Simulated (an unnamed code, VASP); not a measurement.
## Two plane-wave programs on Zr2HS4

```
S Zr H
1.0
     7.29768    0.00000    0.00000
    -3.64884    6.31997    0.00000
     0.00000    0.00000   20.91715
S Zr H
8 4 2
Cartesian
  1.8244 1.0533 4.0000
  0.0000 4.2133 4.0000
  5.4733 1.0533 4.0000
  3.6488 4.2133 4.0000
  0.0000 2.1067 6.9172
  -1.8244 5.2666 6.9172
  3.6488 2.1067 6.9172
  1.8244 5.2666 6.9172
  0.0000 0.0000 5.4586
  -1.8244 3.1600 5.4586
  3.6488 0.0000 5.4586
  1.8244 3.1600 5.4586
  -0.3248 4.4008 7.3672
  0.3248 4.0258 7.3672
```

Alike in both runs: task single point; functional PBE; dispersion D3(BJ); k mesh 6 × 6 × 1; occupations gaussian, width 0.05 eV; no spin polarisation.

```csv
,VASP,unnamed code
version,VASP 6.6.1,unnamed code
potentials or method,"VASP PAW PBE potentials, release 64 (S, Zr_sv, H)","scalar-relativistic, plane waves, PAW"
plane-wave cutoff (eV),400,420
valence electrons in the cell,98,98
```

VASP gave:

- gap on the k mesh at the Fermi level (eV): 0.56
- least direct gap on the mesh (eV): 0.63
- rms of the force components (eV/Å): 0.497

Q: What did the unnamed code give for the same quantities?

A: gap on the k mesh at the Fermi level (eV): 0.56; least direct gap on the mesh (eV): 0.63; rms of the force components (eV/Å): 0.496.

Cost of the runs:

|  | VASP | unnamed code |
| --- | --- | --- |
| wall time | not given | 54 s |
| run on | 1 core | 2 threads |
| processor | Intel Xeon Platinum 8259CL (Skylake/Cascade Lake) | Arm Neoverse V1 |
| launch command | `mpirun -np 1 vasp_std > vasp.out` | `dft run input.yaml --threads 2 --pin off --max-ram 6144MiB --backend cpu --events-out ev --progress --plain --runs-dir out` |

Each run was timed once on a shared host, so it is rough. A run may also have computed things that aren't shown. The unnamed code was a development build.
